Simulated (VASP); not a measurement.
# I (Pm-3m) in VASP: a series of runs

Runs on I. Level: PBE. Tasks: single point.

Program: VASP 6.6.1. These are calculated values, not measurements. Logs are shortened: lines on timing, memory, paths and dates and some standing lists are left out, and cuts for length are marked.

### 1 The cell of the first run

The structure is cubic, space group Pm-3m (No. 221). The conventional cell has a = 3.464 Å, b = 3.464 Å, c = 3.464 Å, α = 90.00°, β = 90.00°, γ = 90.00°. Within 4.6 Å of I (site symmetry m-3m) lie 6 I at 3.46 Å.

### 2 Single point, PBE

Input file INCAR:

```
SYSTEM = I
PREC = Accurate
ENCUT = 520
EDIFF = 1E-6
ISMEAR = -1
SIGMA = 0.05
LREAL = .FALSE.
LASPH = .TRUE.
NELM = 100
ALGO = Normal
ISIF = 2
LWAVE = .FALSE.
LCHARG = .FALSE.
GGA = PE
NBANDS = 10
```

Input file KPOINTS:

```
regular mesh
0
G
  4 4 4
  0 0 0
```

Input file POSCAR:

```
I
1.0
    3.4643880515      0.0000000000      0.0000000000
    0.0000000000      3.4643880515      0.0000000000
    0.0000000000      0.0000000000      3.4643880515
I
1
Direct
    0.0000000000      0.0000000000      0.0000000000
```

Potentials or basis: VASP PAW PBE potentials, release 64 (I).

Command:

```bash
$ cat potpaw_PBE.64/I/POTCAR > POTCAR
$ mpirun -np 1 vasp_std > vasp.out
```

OUTCAR:

```text
SYSTEM = I
   PREC = Accurate
   ENCUT = 520
   EDIFF = 1E-6
   ISMEAR = -1
   LREAL = .FALSE.
   LASPH = .TRUE.
   NELM = 100
   ISIF = 2
   GGA = PE

 ion  position               nearest neighbor table
   1  0.000  0.000  0.000-

  LATTYP: Found a simple cubic cell.
 ALAT       =     3.4643880515

  Lattice vectors:

 A1 = (   3.4643880515,   0.0000000000,   0.0000000000)
 A2 = (   0.0000000000,   3.4643880515,   0.0000000000)
 A3 = (   0.0000000000,   0.0000000000,   3.4643880515)

Analysis of symmetry for initial positions (statically):
=====================================================================
 Subroutine PRICEL returns:
 Original cell was already a primitive cell.

 Routine SETGRP: Setting up the symmetry group for a
 simple cubic supercell.

 Subroutine GETGRP returns: Found 48 space group operations
 (whereof 48 operations were pure point group operations)
 out of a pool of 48 trial point group operations.

The static configuration has the point symmetry O_h .

Analysis of symmetry for dynamics (positions and initial velocities):
=====================================================================
 Subroutine PRICEL returns:
 Original cell was already a primitive cell.

 Routine SETGRP: Setting up the symmetry group for a
 simple cubic supercell.

 Subroutine GETGRP returns: Found 48 space group operations
 (whereof 48 operations were pure point group operations)
 out of a pool of 48 trial point group operations.

The dynamic configuration has the point symmetry O_h .

 Subroutine INISYM returns: Found 48 space group operations
 (whereof 48 operations are pure point group operations),
 and found     1 'primitive' translations

----------------------------------------------------------------------------------------

                                     Primitive cell

  volume of cell :      41.5795

  direct lattice vectors                    reciprocal lattice vectors
     3.464388051  0.000000000  0.000000000     0.288651267  0.000000000  0.000000000
     0.000000000  3.464388051  0.000000000     0.000000000  0.288651267  0.000000000
     0.000000000  0.000000000  3.464388051     0.000000000  0.000000000  0.288651267

  length of vectors
     3.464388051  3.464388051  3.464388051     0.288651267  0.288651267  0.288651267

  position of ions in fractional coordinates (direct lattice)
     0.000000000  0.000000000  0.000000000

  ion indices of the primitive-cell ions
   primitive index   ion index
                 1           1

----------------------------------------------------------------------------------------

 KPOINTS: regular mesh

Automatic generation of k-mesh.
 Grid dimensions read from file:
 generate k-points for:    4    4    4

 Generating k-lattice:

  Cartesian coordinates                     Fractional coordinates (reciprocal lattice)
     0.072162817  0.000000000  0.000000000     0.250000000  0.000000000  0.000000000
     0.000000000  0.072162817  0.000000000     0.000000000  0.250000000  0.000000000
     0.000000000  0.000000000  0.072162817     0.000000000  0.000000000  0.250000000

  Length of vectors
     0.072162817  0.072162817  0.072162817

  Shift w.r.t. Gamma in fractional coordinates (k-lattice)
     0.000000000  0.000000000  0.000000000

 Subroutine IBZKPT returns following result:
 ===========================================

 Found     10 irreducible k-points:

 Following reciprocal coordinates:
            Coordinates               Weight
  0.000000  0.000000  0.000000      1.000000
  0.250000  0.000000  0.000000      6.000000
  0.500000  0.000000  0.000000      3.000000
  0.250000  0.250000  0.000000     12.000000
  0.500000  0.250000  0.000000     12.000000
  0.500000  0.500000  0.000000      3.000000
  0.250000  0.250000  0.250000      8.000000
  0.500000  0.250000  0.250000     12.000000
  0.500000  0.500000  0.250000      6.000000
  0.500000  0.500000  0.500000      1.000000
   k-points           NKPTS =     10   k-points in BZ     NKDIM =     10   number of bands    NBANDS=     10
   number of dos      NEDOS =    301   number of ions     NIONS =      1
   total plane-waves  NPLWV =  21952
   dimension x,y,z NGX =    28 NGY =   28 NGZ =   28
   dimension x,y,z NGXF=    56 NGYF=   56 NGZF=   56
   ions per type =               1
   NGX,Y,Z   is equivalent  to a cutoff of  13.44, 13.44, 13.44 a.u.
   NGXF,Y,Z  is equivalent  to a cutoff of  26.87, 26.87, 26.87 a.u.
 SYSTEM =  I
   PREC   = accura    normal or accurate (medium, high low for compatibility)
   ISTART =      0    job   : 0-new  1-cont  2-samecut
   ICHARG =      2    charge: 1-file 2-atom 10-const
   ISPIN  =      1    spin polarized calculation?
   LNONCOLLINEAR =      F non collinear calculations
   LSORBIT =      F    spin-orbit coupling
   LASPH  =      T    aspherical Exc in radial PAW
   ENCUT  =  520.0 eV  38.22 Ry    6.18 a.u.   6.44  6.44  6.44*2*pi/ulx,y,z
   NELM   =    100;   NELMIN=  2; NELMDL= -5     # of ELM steps
   EDIFF  = 0.1E-05   stopping-criterion for ELM
   LREAL  =      F    real-space projection
   EDIFFG = 0.1E-04   stopping-criterion for IOM
   NSW    =      0    number of steps for IOM
   IBRION =     -1    ionic relax: 0-MD 1-quasi-New 2-CG
   NFREE  =      0    steps in history (QN), initial steepest desc. (CG)
   ISIF   =      2    stress and relaxation
   ISYM   =      2    0-nonsym 1-usesym 2-fastsym
   POTIM  = 0.5000    time-step for ionic-motion
   TEBEG  =    0.0;   TEEND  =   0.0 temperature during run
   PSTRESS=    0.0 pullay stress
   NELECT =       7.0000    total number of electrons
   NUPDOWN=      -1.0000    fix difference up-down
   EMIN   =  10.00;   EMAX   =-10.00  energy-range for DOS
   EFERMI =   0.00;   METHOD = LEGACY
   ISMEAR =    -1;   SIGMA  =   0.05  broadening in eV -4-tet -1-fermi 0-gaus
   EFERMI_NEDOS =   21; number of points for ismear=-14 and -15
   IALGO  =     38    algorithm
   IMIX   =      4    mixing-type and parameters
     AMIX     =   0.40;   BMIX     =  1.00
     AMIX_MAG =   1.60;   BMIX_MAG =  1.00
  volume/ion in A,a.u.               =      41.58       280.59
  Fermi-wavevector in a.u.,A,eV,Ry     =   0.903957  1.708231 11.117834  0.817138
  Thomas-Fermi vector in A             =   2.027345
   LORBIT       =      0    0 simple, 1 ext, 2 COOP (PROOUT), +10 PAW based schemes
   GGA     = PE    functional components
   LHFCALC =     F    Hartree Fock is set to
   AEXX    =    0.0000 exact exchange contribution
   IVDW    =     0    specifies the selected vdW correction
   LEPSILON=     F    determine dielectric tensor
   LRPA    =     F    only Hartree local field effects (RPA)
 non-spin polarized calculation
  energy-cutoff  :      520.00
  volume of cell :       41.58
 maximum number of plane-waves:      1141
 NGX is ok and might be reduce to    28
   NGX = 13   NGY = 13   NGZ = 13

 number of electron       6.9999998 magnetization

 Free energy of the ion-electron system (eV)
  ---------------------------------------------------
  ext. energy  EPLUGINS =         0.00000000
  ---------------------------------------------------
  free energy    TOTEN  =        -1.38896572 eV

  energy without entropy =       -1.37945968  energy(sigma->0) =       -1.38421270

 E-fermi :   3.5373     XC(G=0):  -8.1589

 val. band max:        3.3570022856   @ k =   0.2500   0.0000   0.0000
 cond. band min:       3.6517335993   @ k =   0.2500   0.2500   0.0000
 fundamental gap:      0.2947313136
 Fermi energy:         3.5373163268

 k-point     1 :       0.0000    0.0000    0.0000
  band No.  band energies     occupation
      1     -10.2502      2.00000
      2       3.0532      1.99988
      3       3.0532      1.99988
      4       3.0532      1.99988
      5       8.6599      0.00000
      6       9.8006      0.00000
      7       9.8006      0.00000
      8      18.9242      0.00000
      9      18.9242      0.00000
     10      18.9242      0.00000

 k-point     2 :       0.2500    0.0000    0.0000
  band No.  band energies     occupation
      1      -9.8829      2.00000
      2       0.4297      2.00000
      3       3.3570      1.94713
      4       3.3570      1.94713
      5       9.6624      0.00000
      6      10.3101      0.00000
      7      13.2041      0.00000
      8      15.3368      0.00000
      9      15.3368      0.00000
     10      16.9332      0.00000

 k-point     3 :       0.5000    0.0000    0.0000
  band No.  band energies     occupation
      1      -9.4366      2.00000
      2      -1.3498      2.00000
      3       3.7030      0.07025
      4       3.7030      0.07025
      5      11.0648      0.00000
      6      11.0806      0.00000
      7      12.7188      0.00000
      8      13.6667      0.00000
      9      13.6667      0.00000
     10      15.4136      0.00000

 k-point     4 :       0.2500    0.2500    0.0000
  band No.  band energies     occupation
      1      -9.5193      2.00000
      2       0.7500      2.00000
      3       0.8769      2.00000
      4       3.6517      0.18419
      5      10.2563      0.00000
      6      11.0643      0.00000
      7      14.2465      0.00000
      8      14.4902      0.00000
      9      15.5305      0.00000
     10      16.1684      0.00000

 k-point     5 :       0.5000    0.2500    0.0000
  band No.  band energies     occupation
      1      -9.0784      2.00000
      2      -0.9448      2.00000
      3       1.2793      2.00000
      4       3.9852      0.00026
      5       8.9994      0.00000
      6      11.6370      0.00000
      7      14.1751      0.00000
      8      14.6643      0.00000
      9      14.9653      0.00000
     10      16.5355      0.00000

 k-point     6 :       0.5000    0.5000    0.0000
  band No.  band energies     occupation
      1      -8.6457      2.00000
      2      -0.4431      2.00000
      3      -0.4431      2.00000
      4       4.3014      0.00000
      5       7.0867      0.00000
      6      12.5825      0.00000
      7      14.9379      0.00000
      8      14.9379      0.00000
      9      15.5712      0.00000
     10      15.5712      0.00000

 k-point     7 :       0.2500    0.2500    0.2500
  band No.  band energies     occupation
      1      -9.1588      2.00000
      2       1.0862      2.00000
      3       1.2301      2.00000
      4       1.2301      2.00000
      5      10.4300      0.00000
      6      12.0020      0.00000
      7      12.0020      0.00000
      8      14.9859      0.00000
      9      14.9859      0.00000
     10      16.0595      0.00000

 k-point     8 :       0.5000    0.2500    0.2500
  band No.  band energies     occupation
      1      -8.7225      2.00000
      2      -0.5548      2.00000
      3       1.6010      2.00000
      4       1.6491      2.00000
      5       9.1738      0.00000
      6      10.2254      0.00000
      7      12.3454      0.00000
      8      15.4833      0.00000
      9      16.4730      0.00000
     10      16.8727      0.00000

 k-point     9 :       0.5000    0.5000    0.2500
  band No.  band energies     occupation
      1      -8.2929      2.00000
      2      -0.0779      2.00000
      3      -0.0779      2.00000
      4       2.0329      2.00000
      5       7.7197      0.00000
      6      10.6823      0.00000
      7      10.6823      0.00000
      8      14.5215      0.00000
      9      16.5105      0.00000
     10      21.3829      0.00000

 k-point    10 :       0.5000    0.5000    0.5000
  band No.  band energies     occupation
      1      -7.8676      2.00000
      2       0.3591      2.00000
      3       0.3591      2.00000
      4       0.3591      2.00000
      5       8.8152      0.00000
      6       8.8152      0.00000
      7       8.8152      0.00000
      8      11.9572      0.00000
      9      22.8708      0.00000
     10      22.8716      0.00000

------------------------ aborting loop because EDIFF is reached ----------------------------------------

  FORCE on cell =-STRESS in cart. coord.  units (eV):
  Direction    XX          YY          ZZ          XY          YZ          ZX
  --------------------------------------------------------------------------------------
  -------------------------------------------------------------------------------------
  Total       -0.2548611     -0.2548611     -0.2548611     -0.0000000     -0.0000000     -0.0000000
  in kB       -9.8205204     -9.8205204     -9.8205204     -0.0000000     -0.0000000     -0.0000000
  external PRESSURE =      -9.8205204 kB  Pullay stress =       0.0000000 kB

 VOLUME and BASIS-vectors are now :
 -----------------------------------------------------------------------------
  energy-cutoff  :      520.00
  volume of cell :       41.58
      direct lattice vectors                 reciprocal lattice vectors
     3.464388051  0.000000000  0.000000000     0.288651267  0.000000000  0.000000000
     0.000000000  3.464388051  0.000000000     0.000000000  0.288651267  0.000000000
     0.000000000  0.000000000  3.464388051     0.000000000  0.000000000  0.288651267

 POSITION                                       TOTAL-FORCE (eV/Angst)
 -----------------------------------------------------------------------------------
      0.00000      0.00000      0.00000         0.000000      0.000000      0.000000
 -----------------------------------------------------------------------------------
    total drift:                                0.000000      0.000000      0.000000

  FREE ENERGIE OF THE ION-ELECTRON SYSTEM (eV)
  ---------------------------------------------------
  free  energy   TOTEN  =        -1.3889657158 eV

  energy  without entropy=       -1.3794596792  energy(sigma->0) =       -1.38421270
```

It took 2.8 s on 1 thread of Intel Xeon 6975P-C (Granite Rapids), shared host; peak memory 0.14 GiB.

What came out:

```
Free energy : -1.3890 eV
Pressure    : -1.0 GPa
```

Levels at points of the mesh, in eV from the Fermi level:
| k point | band 1 | band 2 | band 3 | band 4 | band 5 | band 6 | band 7 | band 8 |
| --- | --- | --- | --- | --- | --- | --- | --- | --- |
| (0.00, 0.00, 0.00) | -13.79 | -0.48 | -0.48 | -0.48 | 5.12 | 6.26 | 6.26 | 15.39 |
| (0.50, 0.00, 0.00) | -12.97 | -4.89 | 0.17 | 0.17 | 7.53 | 7.54 | 9.18 | 10.13 |
| (0.50, 0.50, 0.00) | -12.18 | -3.98 | -3.98 | 0.76 | 3.55 | 9.05 | 11.40 | 11.40 |
| (0.50, 0.50, 0.50) | -11.40 | -3.18 | -3.18 | -3.18 | 5.28 | 5.28 | 5.28 | 8.42 |

Caveat: the k points lie up to 0.45 Å⁻¹ apart; spin-orbit coupling is left out, which moves the levels of the heavy elements; an odd number of electrons without spin polarisation forces a metal; a magnetic or distorted state may lie lower.

### 3 Single point, PBE

Input file INCAR:

```
SYSTEM = I
  ALGO = Normal
  EDIFF = 1E-7
  ENCUT = 520
  GGA = PE
  ISIF = 2
  ISMEAR = -1
  LASPH = .TRUE.
  LCHARG = .FALSE.
  LREAL = .FALSE.
  LWAVE = .FALSE.
  NBANDS = 10
  NELM = 60
  PREC = Accurate
  SIGMA = 0.05
```

Input file KPOINTS:

```
k-points
0
G
  6 6 6
  0 0 0
```

POSCAR is that of step 2.

Potentials or basis: VASP PAW PBE potentials, release 64 (I).

Command:

```bash
$ cat potpaw_PBE.64/I/POTCAR > POTCAR
$ mpirun -np 1 vasp_std > vasp.out
```

Wall time 4 s (1 thread of Intel Xeon 6975P-C (Granite Rapids), shared host); peak memory 0.15 GiB.

The run converged. Its results:

```yaml
Free_energy: -1.2667 eV
Pressure: -0.4 GPa
```

Levels at points of the mesh, in eV from the Fermi level:
| k point | band 1 | band 2 | band 3 | band 4 | band 5 | band 6 | band 7 | band 8 | band 9 |
| --- | --- | --- | --- | --- | --- | --- | --- | --- | --- |
| (0.00, 0.00, 0.00) | -13.32 | -0.01 | -0.01 | -0.01 | 5.58 | 6.73 | 6.73 | 15.86 | 15.86 |
| (0.50, 0.00, 0.00) | -12.50 | -4.42 | 0.64 | 0.64 | 8.00 | 8.01 | 9.64 | 10.60 | 10.60 |
| (0.50, 0.50, 0.00) | -11.71 | -3.51 | -3.51 | 1.24 | 4.01 | 9.51 | 11.87 | 11.87 | 12.50 |
| (0.50, 0.50, 0.50) | -10.93 | -2.71 | -2.71 | -2.71 | 5.74 | 5.74 | 5.74 | 8.88 | 19.81 |

Caveat: spin-orbit coupling is left out, which moves the levels of the heavy elements; an odd number of electrons without spin polarisation forces a metal; a magnetic or distorted state may lie lower.

### 4 Single point, PBE

Input file INCAR:

```
ALGO = Normal
EDIFF = 1E-6
ENCUT = 520
GGA = PE
ISIF = 2
ISMEAR = -1
LASPH = True
LCHARG = False
LREAL = False
LWAVE = False
NBANDS = 10
NELM = 100
PREC = Accurate
SIGMA = 0.05
```

Input file KPOINTS:

```
k-points
0
Gamma
  10 10 10
```

POSCAR is that of step 3.

Potentials or basis: VASP PAW PBE potentials, release 64 (I).

Command:

```bash
$ cat potpaw_PBE.64/I/POTCAR > POTCAR
$ mpirun -np 1 vasp_std > vasp.out
```

OUTCAR:

```text
EDIFF = 1E-6
   ENCUT = 520
   GGA = PE
   ISIF = 2
   ISMEAR = -1
   LASPH = True
   LREAL = False
   NELM = 100
   PREC = Accurate

 ion  position               nearest neighbor table
   1  0.000  0.000  0.000-

  LATTYP: Found a simple cubic cell.
 ALAT       =     3.4643880515

  Lattice vectors:

 A1 = (   3.4643880515,   0.0000000000,   0.0000000000)
 A2 = (   0.0000000000,   3.4643880515,   0.0000000000)
 A3 = (   0.0000000000,   0.0000000000,   3.4643880515)

Analysis of symmetry for initial positions (statically):
[... 482 lines left out ...]
      4       2.9293      1.99121
      5      10.6609      0.00000
      6      11.3908      0.00000
      7      12.8095      0.00000
      8      13.6255      0.00000
      9      15.5648      0.00000
     10      16.9430      0.00000

 [... further k-points ...]
[... 5 lines left out ...]
  --------------------------------------------------------------------------------------
  -------------------------------------------------------------------------------------
  Total       -0.0035469     -0.0035469     -0.0035469     -0.0000000     -0.0000000      0.0000000
  in kB       -0.1366740     -0.1366740     -0.1366740     -0.0000000     -0.0000000      0.0000000
  external PRESSURE =      -0.1366740 kB  Pullay stress =       0.0000000 kB

 VOLUME and BASIS-vectors are now :
 -----------------------------------------------------------------------------
  energy-cutoff  :      520.00
  volume of cell :       41.58
      direct lattice vectors                 reciprocal lattice vectors
     3.464388051  0.000000000  0.000000000     0.288651267  0.000000000  0.000000000
     0.000000000  3.464388051  0.000000000     0.000000000  0.288651267  0.000000000
     0.000000000  0.000000000  3.464388051     0.000000000  0.000000000  0.288651267

 POSITION                                       TOTAL-FORCE (eV/Angst)
 -----------------------------------------------------------------------------------
      0.00000      0.00000      0.00000         0.000000      0.000000      0.000000
 -----------------------------------------------------------------------------------
    total drift:                                0.000000      0.000000      0.000000

  FREE ENERGIE OF THE ION-ELECTRON SYSTEM (eV)
  ---------------------------------------------------
  free  energy   TOTEN  =        -1.1955372806 eV

  energy  without entropy=       -1.1824786853  energy(sigma->0) =       -1.18900798
```

OSZICAR:

```text
N       E                     dE             d eps       ncg     rms          rms(c)
DAV:   1     0.208580799507E+02    0.20858E+02   -0.24378E+03  1120   0.494E+02
DAV:   2    -0.268280439692E+00   -0.21126E+02   -0.20337E+02  1388   0.819E+01
DAV:   3    -0.118411564834E+01   -0.91584E+00   -0.90110E+00  1380   0.176E+01
DAV:   4    -0.119275753769E+01   -0.86419E-02   -0.86398E-02  1386   0.209E+00
DAV:   5    -0.119287568872E+01   -0.11815E-03   -0.11815E-03  1446   0.227E-01    0.422E+00
DAV:   6    -0.119421979304E+01   -0.13441E-02   -0.10366E-03  1280   0.176E-01    0.257E+00
DAV:   7    -0.119550925440E+01   -0.12895E-02   -0.21826E-03  1232   0.261E-01    0.755E-02
DAV:   8    -0.119553121309E+01   -0.21959E-04   -0.80191E-05  1344   0.466E-02    0.206E-02
DAV:   9    -0.119553698651E+01   -0.57734E-05   -0.65337E-06  1294   0.140E-02    0.689E-03
DAV:  10    -0.119553728062E+01   -0.29411E-06   -0.12765E-06  1234   0.494E-03
   1 F= -.11955373E+01 E0= -.11890080E+01  d E =-.130586E-01
```

It took 7.9 s on 1 thread of Intel Xeon 6975P-C (Granite Rapids), shared host; peak memory 0.16 GiB.

Results:

* Free energy: -1.1955 eV
* Pressure: 0.0 GPa

Levels at points of the mesh, in eV from the Fermi level:
```
           k point  band 1  band 2  band 3  band 4  band 5  band 6  band 7  band 8
(0.00, 0.00, 0.00)  -13.44   -0.14   -0.14   -0.14    5.45    6.60    6.60   15.73
(0.50, 0.00, 0.00)  -12.63   -4.55    0.51    0.51    7.87    7.88    9.51   10.47
(0.50, 0.50, 0.00)  -11.84   -3.64   -3.64    1.11    3.88    9.39   11.74   11.74
(0.50, 0.50, 0.50)  -11.06   -2.84   -2.84   -2.84    5.61    5.61    5.61    8.74
```

Caveat: spin-orbit coupling is left out, which moves the levels of the heavy elements; an odd number of electrons without spin polarisation forces a metal; a magnetic or distorted state may lie lower.

[end of part 1 of 2]
